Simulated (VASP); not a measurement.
Wanted: the native input for a VASP 6.6.1 run.

```yaml
Task: single point
Functional: PBE
Potentials_or_basis: VASP PAW PBE potentials, release 64 (K_sv)
Cutoff: 520 eV
k_mesh: 6 × 6 × 4
Occupations: gaussian, width 0.1 eV
Spin: no spin polarisation
Dipole_correction: no
Further_INCAR_settings: ALGO = Fast; EDIFF = 1e-07; NBANDS = 30
```

The structure of K lies in POSCAR:

```
K
1.0
    3.6801633700     -5.4376598800     -0.0028724800
    3.6801633700      5.4376598800      0.0028724800
    0.0000000000      0.0043508400      8.1525537900
K
5
Direct
    0.4951556589     -0.0044891261      0.2523735840
    0.0011911390      0.5015687999      0.7495175587
    0.0044891261      0.5048443411      0.2523735840
    0.4984312001     -0.0011911390      0.7495175587
    0.0007328760     -0.0007328760     -0.0037822854
```

This cell differs from its parent crystal: strained and its atoms moved.

The input as run:

INCAR

```
PREC = Accurate
ENCUT = 520
EDIFF = 1E-7
ISMEAR = 0
SIGMA = 0.1
LREAL = False
LASPH = True
NELM = 60
ALGO = Fast
ISIF = 2
LWAVE = False
LCHARG = False
GGA = PE
NBANDS = 30
```

KPOINTS

```
regular mesh
0
Gamma
  6 6 4
```

Potentials or basis: VASP PAW PBE potentials, release 64 (K_sv).

The run is started by

```console
$ cat potpaw_PBE.64/K_sv/POTCAR > POTCAR
$ mpirun -np 1 vasp_std > vasp.out
```

It gave:

- Pressure: 1.7 GPa
- Largest force: 0.262 eV/Å
- Band gap on the k mesh: zero (an odd number of electrons rules out a gap without spin polarisation)

Caveat: the cell differs from its parent crystal (strained and its atoms moved).

Run time: 28 min on 1 thread of Intel Xeon 8259CL, with other jobs on the host, peak memory 0.61 GiB.
